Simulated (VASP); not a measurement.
Here is a VASP 6.6.1 calculation.

File INCAR:

```
  ALGO = Normal
  EDIFF = 1E-6
  EDIFFG = -0.04
  ENCUT = 600
  GGA = PE
  IBRION = 2
  ISIF = 3
  ISMEAR = 0
  LASPH = True
  LCHARG = False
  LREAL = False
  LWAVE = False
  NELM = 60
  NSW = 90
  PREC = Accurate
  SIGMA = 0.1
```

KPOINTS

```
k-points
0
Gamma
  4 4 4
```

POSCAR

```
TeP3
1.0
    2.6070179078     -3.1832779503      0.0000000000
    2.6070179078      3.1832779503      0.0000000000
    0.0000000000      0.0000000000      5.6160847535
Te P
1 3
Direct
    0.5000000000      0.5000000000      0.3701618198
    0.2945428003      0.7054571997      0.6472714001
    0.7054571997      0.2945428003      0.6472714001
    0.0000000000      0.0000000000      0.5238671360
```

Potentials or basis: VASP PAW PBE potentials, release 64 (Te, P).

Command:

```sh
$ cat potpaw_PBE.64/Te/POTCAR potpaw_PBE.64/P/POTCAR > POTCAR
$ mpirun -np 1 vasp_std > vasp.out
```

**Question.** Predict the space group after relaxing (to 0.1 Å).

**Answer.** Cmm2 (No. 35).

**Question.** Estimate the relaxed volume.

**Answer.** 23.62 Å³/atom.

**Question.** Predict the relaxed cell.

**Answer.** a = 4.370 Å, b = 4.370 Å, c = 5.079 Å, α = 90.00°, β = 90.00°, γ = 103.10°.

Forces on the atoms (eV/Å):
```
Te   0.000  0.000 -0.015
P    0.000 -0.003  0.017
P    0.000  0.003  0.017
P    0.000  0.000 -0.019
```

Caveat: the k points lie up to 0.37 Å⁻¹ apart in the final cell, too coarse for converged energies and pressures of a metal; this functional lacks dispersion, which binds layers or chains, so the pressure and a relaxed spacing across them are unreliable; an odd number of electrons without spin polarisation forces a metal; a magnetic or distorted state may lie lower.

Run time: the PBE cell relaxation behind this (4 atoms in its input) needed 15 min on one MPI rank of virtual AMD Turin. The host was shared, so the time is rough.
